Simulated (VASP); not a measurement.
A run of VASP 6.6.1 is set up as follows.

POSCAR

```
MgI2
1.0
    4.1888055836      0.0000000000      0.0000000000
   -2.0944027918      3.6276120469      0.0000000000
    0.0000000000      0.0000000000     30.4147164568
Mg I
1 2
Direct
    0.0000000000      0.0000000000      0.2959093836
    0.3333333333      0.6666666667      0.3506551177
    0.6666666667      0.3333333333      0.2411636496
```

The input INCAR.step1:

```
SYSTEM = MgI2
PREC = Accurate
ENCUT = 600
EDIFF = 1E-5
ISMEAR = -1
SIGMA = 0.02
LREAL = .False.
LASPH = .True.
NELM = 80
ALGO = Normal
LWAVE = .True.
LCHARG = .False.
LDIPOL = .True.
IDIPOL = 3
DIPOL = 0.5 0.5 0.296
GGA = PE
NBANDS = 15
KPAR = 4
```

File INCAR.step2:

```
SYSTEM = MgI2
PREC = Accurate
ENCUT = 600
EDIFF = 1E-6
ISMEAR = -1
SIGMA = 0.02
LREAL = .False.
LASPH = .True.
NELM = 80
ALGO = Normal
ISIF = 3
LWAVE = .False.
LCHARG = .False.
LDIPOL = .True.
IDIPOL = 3
DIPOL = 0.5 0.5 0.296
GGA = PE
LHFCALC = .True.
HFSCREEN = 0.2079
PRECFOCK = Normal
IBRION = 2
NSW = 80
EDIFFG = -0.005
ISTART = 1
KPAR = 4
```

KPOINTS

```
Automatic mesh
0
Gamma
  6 6 1
  0 0 0
```

Potentials or basis: VASP PAW PBE potentials, release 64 (Mg, I).

Launch:

```console
$ cat potpaw_PBE.64/Mg/POTCAR potpaw_PBE.64/I/POTCAR > POTCAR
$ cp INCAR.step1 INCAR
$ mpirun -np 4 vasp_std > vasp.out
$ cp INCAR.step2 INCAR
$ mpirun -np 4 vasp_std > vasp.out
```

Problem. Estimate the band gap on the k mesh.

Solution. 4.62 eV (least direct gap 5.07 eV).

Problem. Estimate the space group after relaxing (to 0.1 Å).

Solution. P-3m1 (No. 164).

Problem. What does it give for the relaxed cell?

Solution. a = 4.171 Å, b = 4.171 Å, c = 30.291 Å, α = 90.00°, β = 90.00°, γ = 120.00°.

The path:
```
step  energy change (eV)  largest force (eV/Å)  pressure (GPa)  volume (Å³)
   1              0.0000                0.0784           -0.10       462.16
   2             -0.0019                0.0100            0.01       456.05
   3             -0.0020                0.0035            0.00       456.46
```

Caveat: the PAW data sets were made with another functional, which shifts forces and pressure a little; spin-orbit coupling is left out, which moves the levels of the heavy elements.

Run time: the HSE06 cell relaxation behind this (3 atoms in its input) needed 23 min on 4 MPI ranks of Intel Xeon Platinum 8488C (Sapphire Rapids). The host was shared with other jobs, which can slow a run.
